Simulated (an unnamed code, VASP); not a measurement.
# GaSi16 in VASP and in the unnamed code

```
Si Ga
1.0
     0.00000    5.43000    5.43000
     5.43000    0.00000    5.43000
     5.43000    5.43000    0.00000
Si Ga
16 1
Cartesian
  0.0491 0.0466 0.0469
  1.3604 1.3551 1.3556
  2.6688 2.6663 0.0467
  4.0733 4.0721 1.3852
  2.6690 0.0463 2.6667
  4.0734 1.3850 4.0723
  5.4446 2.7006 2.7008
  6.7603 4.0719 4.0722
  0.0506 2.6646 2.6648
  1.3873 4.0710 4.0711
  2.7017 5.4435 2.7002
  4.0743 6.7579 4.0710
  2.7017 2.7000 5.4437
  4.0744 4.0708 6.7581
  5.4452 5.4435 5.4437
  6.7881 6.7871 6.7873
  9.5053 9.5002 9.5006
```

Alike in both runs: functional PBEsol; k mesh 2 × 2 × 2; occupations gaussian, width 0.05 eV; collinear spin.

The unnamed code relaxed the structure, and its values are those at the end. VASP's run is a single point on that final structure, the one shown.

|  | VASP | unnamed code |
| --- | --- | --- |
| version | VASP 6.6.1 | unnamed code |
| potentials or method | VASP PAW PBE potentials, release 64 (Si, Ga_d) | scalar-relativistic, plane waves, PAW |
| plane-wave cutoff (eV) | 520 | 420 |
| valence electrons in the cell | 77 | 77 |

```csv
,VASP,unnamed code,unnamed code less VASP
net moment per atom (μB),0.00,0.00,0.000
```

VASP's potentials were made for PBE, not for PBEsol, and the unnamed code warns of the same on its side. With one functional, cell and mesh, what is left measures potentials, basis and numerics. The unnamed code's warnings: seeded moment not kept.

The k mesh is coarse, so the values compare programs but aren't converged.

Cost of the runs:

|  | VASP | unnamed code |
| --- | --- | --- |
| wall time | not given | 53 s |
| run on | 1 core | 2 threads |
| processor | Intel Xeon 6975P-C (Granite Rapids) | Arm Neoverse V2 |
| launch command | `mpirun -np 1 vasp_std > vasp.out` | `dft run input.yaml --threads 2 --pin off --max-ram 5120MiB --backend cpu --events-out ev --progress --plain --runs-dir out` |

Each run was timed once on a shared host, so it is rough. The unnamed code's time covers its whole relaxation, of 4 steps. The unnamed code was a development build.
